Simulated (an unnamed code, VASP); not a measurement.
# Te2Mo: VASP beside the unnamed code

File INCAR:

```
PREC = Accurate
ENCUT = 520
EDIFF = 1E-6
ISMEAR = 0
SIGMA = 0.05
LREAL = F
LASPH = T
NELM = 100
ALGO = Normal
ISIF = 2
LWAVE = F
LCHARG = F
GGA = PE
NBANDS = 35
```

Contents of KPOINTS:

```
regular mesh
0
Gamma
  9 9 2
```

POSCAR

```
Te2Mo
1.0
   -1.7785332447     -3.0805099428      0.0000000000
    1.7785332447     -3.0805099428      0.0000000000
   -0.1778533245     -0.3080509943     15.2047171722
Te Mo
4 2
Direct
    0.6535572324      0.6666666667      0.1310943429
    0.2702238990      0.3333333333      0.6310943429
    0.6297761010      0.6666666667      0.3689056571
    0.2464427676      0.3333333333      0.8689056571
    0.5916666667      0.6666666667      0.7500000000
    0.3083333333      0.3333333333      0.2500000000
```

Input for the unnamed code:

```yaml
crystal:
  lattice:
    - [-1.7785332447, -3.0805099428, 0.0]
    - [1.7785332447, -3.0805099428, 0.0]
    - [-0.1778533245, -0.3080509943, 15.2047171722]
  atoms:
    - { symbol: Te, position: [0.6535572324, 0.6666666667, 0.1310943429] }
    - { symbol: Te, position: [0.270223899, 0.3333333333, 0.6310943429] }
    - { symbol: Te, position: [0.629776101, 0.6666666667, 0.3689056571] }
    - { symbol: Te, position: [0.2464427676, 0.3333333333, 0.8689056571] }
    - { symbol: Mo, position: [0.5916666667, 0.6666666667, 0.75] }
    - { symbol: Mo, position: [0.3083333333, 0.3333333333, 0.25] }
basis:
  ecutwfc: 420
kpoints:
  mp_grid: { grid: [9, 9, 2] }
hamiltonian:
  xc: pbe
scf:
  occupations: { method: gaussian, width: 0.05 }
output:
  forces: true
  stress: true
  eigenvalues: true
  write_density: true
  write_potential: true
  elf: true
  volumetric_format: npy
```

Alike in both runs: task single point; functional PBE; k mesh 9 × 9 × 2; occupations gaussian, width 0.05 eV; no spin polarisation.

```csv
,VASP,unnamed code
version,VASP 6.6.1,unnamed code
potentials or method,"VASP PAW PBE potentials, release 64 (Te, Mo_sv)","scalar-relativistic, plane waves, PAW"
plane-wave cutoff (eV),520,420
valence electrons in the cell,52,92
```

```tsv
	VASP	unnamed code	unnamed code less VASP
gap on the k mesh at the Fermi level (eV)	1.03	1.03	+0.001
least direct gap on the mesh (eV)	1.03	1.03	+0.001
pressure (GPa)	0.0	0.0	-0.01
traceless stress, the component that is largest in VASP (GPa)	0.10	0.05	-0.055
rms of the force components (eV/Å)	0.006	0.005	-0.0012
```

Atom by atom the forces differ by 0.006 eV/Å (rms over components). VASP's potentials hold 52 valence electrons a cell and the unnamed code's 92, so a difference there can come from the potentials and not from the codes.

Spin-orbit coupling is off throughout.

How long it took:

|  | VASP | unnamed code |
| --- | --- | --- |
| wall time | not given | 29 s |
| run on | 1 core | 2 threads |
| processor | AMD EPYC 7R43 (Zen 3) | Arm Neoverse V2 |
| launch command | `mpirun -np 1 vasp_std > vasp.out` | `dft run input.yaml --threads 2 --pin off --max-ram 5120MiB --backend cpu --events-out ev --progress --plain --runs-dir out` |

Each time is that of a single run on a host shared with other jobs, which can slow it. A time includes anything else that the run computed. The unnamed code was a development build.
